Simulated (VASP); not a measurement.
# RbBr (P4/mmm) in VASP: further runs

RbBr is run at these levels: r2SCAN; tasks: single point.

Everything below comes from runs of VASP 6.6.1. Logs are shortened: lines on timing, memory, paths and dates and some standing lists are left out, and cuts for length are marked.

### 1 The cell of the first run

The structure is tetragonal, space group P4/mmm (No. 123). The conventional cell has a = 4.080 Å, b = 4.080 Å, c = 4.312 Å, α = 90.00°, β = 90.00°, γ = 90.00°. Within 4.7 Å of Rb (site symmetry 4/mmm) lie 8 Br at 3.60 Å and 6 Rb at 4.08 to 4.31 Å. Br (site symmetry 4/mmm) has 8 Rb at 3.60 Å and 6 Br at 4.08 to 4.31 Å within 4.7 Å.

### 2 Single point, r2SCAN (uniaxial strain along c: +4.5 %)

The input, POSCAR:

```
RbBr
1.0
    4.0796589304      0.0000000000      0.0000000000
    0.0000000000      4.0796589304      0.0000000000
    0.0000000000      0.0000000000      4.3117507785
Rb Br
1 1
Direct
    0.0000000000      0.0000000000      0.0000000000
    0.5000000000      0.5000000000      0.5000000000
```

The input, INCAR.step1:

```
SYSTEM = RbBr
ALGO = Normal
EDIFF = 1E-4
ENCUT = 520
GGA = PE
ISMEAR = 0
LASPH = .TRUE.
LCHARG = .FALSE.
LREAL = .FALSE.
LWAVE = .TRUE.
NBANDS = 15
NELM = 80
PREC = Accurate
SIGMA = 0.02
```

The input, INCAR.step2:

```
SYSTEM = RbBr
ALGO = Normal
EDIFF = 1E-6
ENCUT = 520
ISIF = 2
ISMEAR = 0
ISTART = 1
LASPH = .TRUE.
LCHARG = .FALSE.
LMIXTAU = .TRUE.
LREAL = .FALSE.
LWAVE = .FALSE.
METAGGA = R2SCAN
NBANDS = 15
NELM = 80
PREC = Accurate
SIGMA = 0.02
```

The input, KPOINTS:

```
k-points
0
G
  6 6 6
  0 0 0
```

Potentials or basis: VASP PAW PBE potentials, release 64 (Rb_sv, Br).

Launch:

```sh
cat potpaw_PBE.64/Rb_sv/POTCAR potpaw_PBE.64/Br/POTCAR > POTCAR
cp INCAR.step1 INCAR
mpirun -np 1 vasp_std > vasp.out
cp INCAR.step2 INCAR
mpirun -np 1 vasp_std > vasp.out
```

OUTCAR:

```text
SYSTEM = RbBr
   EDIFF = 1E-6
   ENCUT = 520
   ISIF = 2
   ISMEAR = 0
   ISTART = 1
   LASPH = .TRUE.
   LREAL = .FALSE.
   METAGGA = R2SCAN
   NELM = 80
   PREC = Accurate

 ion  position               nearest neighbor table
   1  0.000  0.000  0.000-   2 3.60   2 3.60   2 3.60   2 3.60   2 3.60   2 3.60   2 3.60   2 3.60

   2  0.500  0.500  0.500-   1 3.60   1 3.60   1 3.60   1 3.60   1 3.60   1 3.60   1 3.60   1 3.60

  LATTYP: Found a simple tetragonal cell.
 ALAT       =     4.0796589304
 C/A-ratio  =     1.0568900126

  Lattice vectors:

 A1 = (   4.0796589304,   0.0000000000,   0.0000000000)
 A2 = (   0.0000000000,   4.0796589304,   0.0000000000)
 A3 = (   0.0000000000,   0.0000000000,   4.3117507785)

Analysis of symmetry for initial positions (statically):
=====================================================================
 Subroutine PRICEL returns:
 Original cell was already a primitive cell.

 Routine SETGRP: Setting up the symmetry group for a
 simple tetragonal supercell.

 Subroutine GETGRP returns: Found 16 space group operations
 (whereof 16 operations were pure point group operations)
 out of a pool of 16 trial point group operations.

The static configuration has the point symmetry D_4h.

Analysis of symmetry for dynamics (positions and initial velocities):
=====================================================================
 Subroutine PRICEL returns:
 Original cell was already a primitive cell.

 Routine SETGRP: Setting up the symmetry group for a
 simple tetragonal supercell.

 Subroutine GETGRP returns: Found 16 space group operations
 (whereof 16 operations were pure point group operations)
 out of a pool of 16 trial point group operations.

The dynamic configuration has the point symmetry D_4h.

 Subroutine INISYM returns: Found 16 space group operations
 (whereof 16 operations are pure point group operations),
 and found     1 'primitive' translations

----------------------------------------------------------------------------------------

                                     Primitive cell

  volume of cell :      71.7631

  direct lattice vectors                    reciprocal lattice vectors
     4.079658930  0.000000000  0.000000000     0.245118530  0.000000000  0.000000000
     0.000000000  4.079658930  0.000000000     0.000000000  0.245118530  0.000000000
     0.000000000  0.000000000  4.311750779     0.000000000  0.000000000  0.231924351

  length of vectors
     4.079658930  4.079658930  4.311750779     0.245118530  0.245118530  0.231924351

  position of ions in fractional coordinates (direct lattice)
     0.000000000  0.000000000  0.000000000
     0.500000000  0.500000000  0.500000000

  ion indices of the primitive-cell ions
   primitive index   ion index
                 1           1
                 2           2

----------------------------------------------------------------------------------------

 KPOINTS: k-points

Automatic generation of k-mesh.
 Grid dimensions read from file:
 generate k-points for:    6    6    6

 Generating k-lattice:

  Cartesian coordinates                     Fractional coordinates (reciprocal lattice)
     0.040853088  0.000000000  0.000000000     0.166666667  0.000000000  0.000000000
     0.000000000  0.040853088  0.000000000     0.000000000  0.166666667  0.000000000
     0.000000000  0.000000000  0.038654058     0.000000000  0.000000000  0.166666667

  Length of vectors
     0.040853088  0.040853088  0.038654058

  Shift w.r.t. Gamma in fractional coordinates (k-lattice)
     0.000000000  0.000000000  0.000000000

 Subroutine IBZKPT returns following result:
 ===========================================

 Found     40 irreducible k-points:

 Following reciprocal coordinates:
            Coordinates               Weight
  0.000000  0.000000  0.000000      1.000000
  0.166667  0.000000  0.000000      4.000000
  0.333333  0.000000  0.000000      4.000000
  0.500000  0.000000  0.000000      2.000000
  0.166667  0.166667  0.000000      4.000000
  0.333333  0.166667  0.000000      8.000000
[... 16 lines left out ...]
  0.333333  0.000000  0.333333      8.000000
  0.500000  0.000000  0.333333      4.000000
 [... further k-points ...]
   k-points           NKPTS =     40   k-points in BZ     NKDIM =     40   number of bands    NBANDS=     15
   number of dos      NEDOS =    301   number of ions     NIONS =      2
   total plane-waves  NPLWV =  28800
   dimension x,y,z NGX =    30 NGY =   30 NGZ =   32
   dimension x,y,z NGXF=    60 NGYF=   60 NGZF=   64
   ions per type =               1   1
   NGX,Y,Z   is equivalent  to a cutoff of  12.22, 12.22, 12.34 a.u.
   NGXF,Y,Z  is equivalent  to a cutoff of  24.45, 24.45, 24.68 a.u.
 SYSTEM =  RbBr
   PREC   = accura    normal or accurate (medium, high low for compatibility)
   ISTART =      1    job   : 0-new  1-cont  2-samecut
   ICHARG =      0    charge: 1-file 2-atom 10-const
   ISPIN  =      1    spin polarized calculation?
   LNONCOLLINEAR =      F non collinear calculations
   LSORBIT =      F    spin-orbit coupling
   LASPH  =      T    aspherical Exc in radial PAW
   ENCUT  =  520.0 eV  38.22 Ry    6.18 a.u.   7.59  7.59  8.02*2*pi/ulx,y,z
   NELM   =     80;   NELMIN=  2; NELMDL=  0     # of ELM steps
   EDIFF  = 0.1E-05   stopping-criterion for ELM
   LREAL  =      F    real-space projection
   EDIFFG = 0.1E-04   stopping-criterion for IOM
   NSW    =      0    number of steps for IOM
   IBRION =     -1    ionic relax: 0-MD 1-quasi-New 2-CG
   NFREE  =      0    steps in history (QN), initial steepest desc. (CG)
   ISIF   =      2    stress and relaxation
   ISYM   =      2    0-nonsym 1-usesym 2-fastsym
   POTIM  = 0.5000    time-step for ionic-motion
   TEBEG  =    0.0;   TEEND  =   0.0 temperature during run
   PSTRESS=    0.0 pullay stress
   NELECT =      16.0000    total number of electrons
   NUPDOWN=      -1.0000    fix difference up-down
   EMIN   =  10.00;   EMAX   =-10.00  energy-range for DOS
   EFERMI =   0.00;   METHOD = LEGACY
   ISMEAR =     0;   SIGMA  =   0.02  broadening in eV -4-tet -1-fermi 0-gaus
   EFERMI_NEDOS =   21; number of points for ismear=-14 and -15
   IALGO  =     38    algorithm
   IMIX   =      4    mixing-type and parameters
     AMIX     =   0.40;   BMIX     =  1.00
     AMIX_MAG =   1.60;   BMIX_MAG =  1.00
  volume/ion in A,a.u.               =      35.88       242.14
  Fermi-wavevector in a.u.,A,eV,Ry     =   0.992692  1.875915 13.407681  0.985437
  Thomas-Fermi vector in A             =   2.124521
   LORBIT       =      0    0 simple, 1 ext, 2 COOP (PROOUT), +10 PAW based schemes
   METAGGA = R2SCAN    functional components
   LHFCALC =     F    Hartree Fock is set to
   AEXX    =    0.0000 exact exchange contribution
   IVDW    =     0    specifies the selected vdW correction
   LEPSILON=     F    determine dielectric tensor
   LRPA    =     F    only Hartree local field effects (RPA)
 non-spin polarized calculation
 Gauss-broadening in eV      SIGMA  =   0.02
  energy-cutoff  :      520.00
  volume of cell :       71.76
 maximum number of plane-waves:      1960
   NGX = 15   NGY = 15   NGZ = 17

 number of electron      15.9999998 magnetization

 Free energy of the ion-electron system (eV)
  ---------------------------------------------------
  ext. energy  EPLUGINS =         0.00000000
  ---------------------------------------------------
  free energy    TOTEN  =       -31.09550184 eV

  energy without entropy =      -31.09550184  energy(sigma->0) =      -31.09550184

 E-fermi :  -0.8883     XC(G=0):  -8.2290

 val. band max:       -1.0530341014   @ k =   0.5000   0.0000   0.5000
 cond. band min:       3.5698732478   @ k =   0.0000   0.0000   0.0000
 fundamental gap:      4.6229073491
 Fermi energy:        -0.8883325263

 k-point     1 :       0.0000    0.0000    0.0000
  band No.  band energies     occupation
      1     -27.0861      2.00000
      2     -14.1643      2.00000
      3     -10.5443      2.00000
      4     -10.5126      2.00000
      5     -10.5126      2.00000
      6      -1.4710      2.00000
      7      -1.1995      2.00000
      8      -1.1995      2.00000
      9       3.5699      0.00000
     10       4.9128      0.00000
     11       5.0975      0.00000
     12       9.3756      0.00000
     13       9.3756      0.00000
     14       9.8178      0.00000
     15      11.8162      0.00000

 k-point     2 :       0.1667    0.0000    0.0000
  band No.  band energies     occupation
      1     -27.0803      2.00000
      2     -14.1561      2.00000
      3     -10.5615      2.00000
      4     -10.5308      2.00000
      5     -10.5010      2.00000
      6      -1.6981      2.00000
      7      -1.4876      2.00000
      8      -1.2042      2.00000
      9       4.1849      0.00000
     10       5.1940      0.00000
     11       5.6950      0.00000
     12       9.2003      0.00000
     13       9.5463      0.00000
     14       9.5788      0.00000
     15      10.9824      0.00000

 k-point     3 :       0.3333    0.0000    0.0000
  band No.  band energies     occupation
      1     -27.0687      2.00000
      2     -14.1418      2.00000
      3     -10.6498      2.00000
      4     -10.5034      2.00000
      5     -10.4778      2.00000
      6      -2.4751      2.00000
      7      -1.5228      2.00000
      8      -1.2152      2.00000
      9       5.4401      0.00000
     10       5.8808      0.00000
     11       6.9223      0.00000
     12       9.0893      0.00000
     13       9.1946      0.00000
     14       9.3206      0.00000
     15       9.9757      0.00000

 k-point     4 :       0.5000    0.0000    0.0000
  band No.  band energies     occupation
      1     -27.0628      2.00000
      2     -14.1358      2.00000
      3     -10.6891      2.00000
      4     -10.4896      2.00000
      5     -10.4660      2.00000
      6      -2.8006      2.00000
      7      -1.5415      2.00000
      8      -1.2216      2.00000
      9       6.2923      0.00000
     10       6.5483      0.00000
     11       7.2571      0.00000
     12       8.2134      0.00000
     13       9.2449      0.00000
     14       9.3115      0.00000
     15      10.1922      0.00000
[... 307 lines left out ...]
 k-point    22 :       0.1667    0.0000    0.3333
  band No.  band energies     occupation
      1     -27.0712      2.00000
      2     -14.1422      2.00000
      3     -10.6241      2.00000
      4     -10.5437      2.00000
      5     -10.4793      2.00000
      6      -2.4006      2.00000
      7      -1.5710      2.00000
      8      -1.2196      2.00000
      9       5.6035      0.00000
     10       5.9901      0.00000
     11       6.8466      0.00000
     12       8.7244      0.00000
     13       8.7325      0.00000
     14       9.7559      0.00000
     15      10.1088      0.00000

 k-point    23 :       0.3333    0.0000    0.3333
  band No.  band energies     occupation
      1     -27.0601      2.00000
      2     -14.0652      2.00000
      3     -10.7548      2.00000
      4     -10.6332      2.00000
      5     -10.4604      2.00000
      6      -2.2532      2.00000
      7      -2.0188      2.00000
      8      -1.1386      2.00000
      9       5.3066      0.00000
     10       6.1432      0.00000
     11       8.0327      0.00000
     12       8.1251      0.00000
     13       8.6800      0.00000
     14       8.8178      0.00000
     15      10.3367      0.00000

 k-point    24 :       0.5000    0.0000    0.3333
  band No.  band energies     occupation
      1     -27.0546      2.00000
      2     -14.0256      2.00000
      3     -10.8172      2.00000
      4     -10.6792      2.00000
      5     -10.4509      2.00000
      6      -2.3877      2.00000
      7      -1.9978      2.00000
      8      -1.0968      2.00000
      9       5.1060      0.00000
     10       6.0965      0.00000
     11       7.9222      0.00000
     12       8.1022      0.00000
     13       8.6585      0.00000
     14       9.4459      0.00000
     15      11.1793      0.00000

 [... further k-points ...]

------------------------ aborting loop because EDIFF is reached ----------------------------------------

  FORCE on cell =-STRESS in cart. coord.  units (eV):
  Direction    XX          YY          ZZ          XY          YZ          ZX
  --------------------------------------------------------------------------------------
  -------------------------------------------------------------------------------------
  Total        0.1115276      0.1115276     -0.6315074      0.0000000      0.0000000     -0.0000000
  in kB        2.4899543      2.4899543    -14.0989799      0.0000000      0.0000000     -0.0000000
  external PRESSURE =      -3.0396904 kB  Pullay stress =       0.0000000 kB

 VOLUME and BASIS-vectors are now :
 -----------------------------------------------------------------------------
  energy-cutoff  :      520.00
  volume of cell :       71.76
      direct lattice vectors                 reciprocal lattice vectors
     4.079658930  0.000000000  0.000000000     0.245118530  0.000000000  0.000000000
     0.000000000  4.079658930  0.000000000     0.000000000  0.245118530  0.000000000
     0.000000000  0.000000000  4.311750779     0.000000000  0.000000000  0.231924351

 POSITION                                       TOTAL-FORCE (eV/Angst)
 -----------------------------------------------------------------------------------
      0.00000      0.00000      0.00000         0.000000      0.000000      0.000000
      2.03983      2.03983      2.15588         0.000000      0.000000      0.000000
 -----------------------------------------------------------------------------------
    total drift:                                0.000000     -0.000000     -0.000000

  FREE ENERGIE OF THE ION-ELECTRON SYSTEM (eV)
  ---------------------------------------------------
  free  energy   TOTEN  =       -31.0955018378 eV

  energy  without entropy=      -31.0955018378  energy(sigma->0) =      -31.09550184
```

Run time: 59 s. Hardware: 1 thread of Intel Xeon 6975P-C (Granite Rapids), shared host; peak memory 0.19 GiB.

Results:

```
Free energy            : -31.0955 eV
Pressure               : -0.3 GPa
Band gap on the k mesh : 4.62 eV (least direct gap 4.77 eV)
```

Stress tensor (GPa, compression positive):
```
 0.25  0.00  0.00
 0.00  0.25  0.00
 0.00  0.00 -1.41
```

Levels at points of the mesh, in eV from the valence-band top:
```tsv
k point	band 4	band 5	band 6	band 7	band 8	band 9	band 10	band 11	band 12	band 13
(0.00, 0.00, 0.00)	-9.46	-9.46	-0.42	-0.15	-0.15	4.62	5.97	6.15	10.43	10.43
(0.50, 0.00, 0.00)	-9.44	-9.41	-1.75	-0.49	-0.17	7.35	7.60	8.31	9.27	10.30
(0.50, 0.50, 0.00)	-9.78	-9.40	-1.14	-1.14	-0.24	5.91	6.50	8.21	8.21	11.44
(0.00, 0.00, 0.50)	-9.43	-9.43	-1.73	-0.23	-0.23	7.26	7.58	7.88	9.35	10.74
(0.50, 0.00, 0.50)	-9.69	-9.39	-1.19	-1.07	0.00	5.78	6.94	8.64	8.84	11.16
(0.50, 0.50, 0.50)	-9.72	-9.60	-1.40	-1.40	-1.33	8.54	8.79	8.79	9.56	10.09
```

Caveat: the cell differs from its parent crystal (uniaxial strain along c: +4.5 %); the PAW data sets were made with another functional, which shifts forces and pressure a little. A k mesh can miss the band edges.

(Continued in part 2 of 2.)
